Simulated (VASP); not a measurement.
**LaN: single point with LDA**

The system is LaN.

```
CELL_PARAMETERS angstrom
4.45848 0.00000 0.00000
0.00000 4.45848 0.00000
0.00000 0.00000 3.75611
ATOMIC_POSITIONS crystal
La 0.50000 0.00000 0.26149
La 0.00000 0.50000 0.73851
N 0.50000 0.50000 0.00000
N 0.00000 0.00000 0.00000
```

- Program: VASP 6.6.1
- Task: single point
- Functional: LDA
- Potentials or basis: VASP PAW LDA potentials, release 64 (La, N)
- Cutoff: 600 eV
- k mesh: 4 × 4 × 4
- Occupations: gaussian, width 0.01 eV
- Spin: no spin polarisation
- Dipole correction: no
- Further INCAR settings: ALGO = Normal; EDIFF = 1e-06; NBANDS = 24

| Quantity | Value |
| --- | --- |
| Pressure | -6.8 GPa |
| Largest force | 0.223 eV/Å |
| Band gap on the k mesh | 1.62 eV (least direct gap 1.90 eV) |

Forces on the atoms (eV/Å):
```
La   0.000  0.000 -0.223
La   0.000  0.000  0.223
N    0.000  0.000  0.000
N    0.000  0.000  0.000
```

Stress tensor (GPa, compression positive):
```
-7.50  0.00  0.00
 0.00 -7.50  0.00
 0.00  0.00 -5.34
```

Levels at points of the mesh, in eV from the valence-band top:
| k point | band 14 | band 15 | band 16 | band 17 | band 18 | band 19 |
| --- | --- | --- | --- | --- | --- | --- |
| (0.00, 0.00, 0.00) | -1.11 | -0.27 | -0.27 | 1.62 | 1.67 | 2.49 |
| (0.50, 0.00, 0.00) | -1.12 | -1.00 | -1.00 | 1.78 | 1.78 | 2.66 |
| (0.50, 0.50, 0.00) | -1.40 | -0.58 | -0.58 | 1.76 | 1.76 | 2.38 |
| (0.00, 0.00, 0.50) | -1.94 | -1.31 | -1.31 | 2.60 | 2.83 | 3.27 |
| (0.50, 0.00, 0.50) | -1.96 | -1.28 | -1.28 | 3.13 | 3.13 | 3.43 |
| (0.50, 0.50, 0.50) | -1.23 | -1.20 | -1.20 | 2.74 | 2.74 | 2.76 |

Run time: 58 s on 1 thread of Intel(R) Xeon(R) Processor (Emerald Rapids), with other jobs on the host, peak memory 0.19 GiB.

Caveat: the cell stands under tension; spin-orbit coupling is left out, which moves the levels of the heavy elements. A k mesh can miss the band edges.
